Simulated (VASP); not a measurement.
BaZrO3: single point with PBE

Crystal: BaZrO3.

```
Ba Zr O
1.0
     4.19134    0.00000    0.00000
     0.00000    4.19134    0.00000
     0.00000    0.00000    4.19134
Ba Zr O
1 1 3
Direct
  0.00000 0.00000 0.00000
  0.50000 0.50000 0.50000
  0.00000 0.50000 0.50000
  0.50000 0.00000 0.50000
  0.50000 0.50000 0.00000
```

* Program: VASP 6.6.1
* Task: single point
* Functional: PBE
* Potentials or basis: VASP PAW PBE potentials, release 64 (Ba_sv, Zr_sv, O)
* Cutoff: 600 eV
* k mesh: 4 × 4 × 4
* Occupations: gaussian, width 0.1 eV
* Spin: collinear spin
* Starting moments: [0.0, 1.0, 0.0, 0.0, 0.0] μB
* Dipole correction: no
* Further INCAR settings: ALGO = Normal; EDIFF = 1e-06; NBANDS = 32

The pressure is 5.0 GPa and the band gap on the k mesh is 3.18 eV (least direct gap 3.41 eV). The net moment is 0.00 μB per cell and the valence electrons inside the program's atomic spheres are Ba 7.91; Zr 9.72; O 5.05.

Levels at points of the mesh, in eV from the valence-band top:
Spin up:
| k point | band 17 | band 18 | band 19 | band 20 | band 21 | band 22 | band 23 | band 24 |
| --- | --- | --- | --- | --- | --- | --- | --- | --- |
| (0.00, 0.00, 0.00) | -0.99 | -0.22 | -0.22 | -0.22 | 3.18 | 3.18 | 3.18 | 4.65 |
| (0.50, 0.00, 0.00) | -1.73 | -1.68 | -0.45 | -0.45 | 3.63 | 5.71 | 5.71 | 6.43 |
| (0.50, 0.50, 0.00) | -0.93 | -0.93 | -0.79 | -0.08 | 5.67 | 5.67 | 6.45 | 6.50 |
| (0.50, 0.50, 0.50) | -2.54 | 0.00 | 0.00 | 0.00 | 5.98 | 5.98 | 5.98 | 6.99 |
Spin down:
```tsv
k point	band 17	band 18	band 19	band 20	band 21	band 22	band 23	band 24
(0.00, 0.00, 0.00)	-0.99	-0.22	-0.22	-0.22	3.18	3.18	3.18	4.65
(0.50, 0.00, 0.00)	-1.73	-1.68	-0.45	-0.45	3.63	5.71	5.71	6.43
(0.50, 0.50, 0.00)	-0.93	-0.93	-0.79	-0.08	5.67	5.67	6.45	6.50
(0.50, 0.50, 0.50)	-2.54	0.00	0.00	0.00	5.98	5.98	5.98	6.99
```

It took 67 s on 1 thread of Intel Xeon 8481C (shared host), peak memory 0.26 GiB.

Caveat: the cell stands under pressure; spin-orbit coupling is left out, which moves the levels of the heavy elements. A k mesh can miss the band edges.
